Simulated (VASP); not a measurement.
A run of VASP 6.6.1 is set up as follows.

File INCAR:

```
  PREC = Accurate
  ENCUT = 600
  EDIFF = 1E-6
  ISMEAR = 0
  SIGMA = 0.2
  LREAL = F
  LASPH = T
  NELM = 120
  ALGO = Normal
  ISIF = 2
  LWAVE = F
  LCHARG = F
  GGA = PE
  NBANDS = 37
  GGA_COMPAT = F
```

KPOINTS

```
regular mesh
0
Gamma
  4 4 4
```

POSCAR

```
ZrMo3C
1.0
    4.9231949331      0.0000000000      0.0000000000
   -2.4615974665      4.2636118798      0.0000000000
    0.0000000000      0.0000000000      4.3651888208
Zr Mo C
1 3 1
Direct
    0.0000000000      0.0000000000      0.5000000000
    0.5000000000      0.0000000000      0.0000000000
    0.0000000000      0.5000000000      0.0000000000
    0.5000000000      0.5000000000      0.0000000000
    0.0000000000      0.0000000000      0.0000000000
```

Potentials or basis: VASP PAW PBE potentials, release 64 (Zr_sv, Mo_sv, C).

Launch:

```sh
$ cat potpaw_PBE.64/Zr_sv/POTCAR potpaw_PBE.64/Mo_sv/POTCAR potpaw_PBE.64/C/POTCAR > POTCAR
$ mpirun -np 1 vasp_std > vasp.out
```

Problem. Predict the band gap on the k mesh.

Solution. Zero (bands 29 and 30 overlap by 1.06 eV).

Problem. Predict the pressure.

Solution. 0.8 GPa.

Stress tensor (GPa, compression positive):
```
1.19 0.00 0.00
0.00 1.19 0.00
0.00 0.00 0.03
```

Caveat: the k points lie up to 0.37 Å⁻¹ apart, too coarse for converged energies and pressures of a metal.

The PBE single point behind this (5 atoms in its input) took 47 s on one MPI rank of Intel Xeon 8481C. The host was shared, so the time is rough.
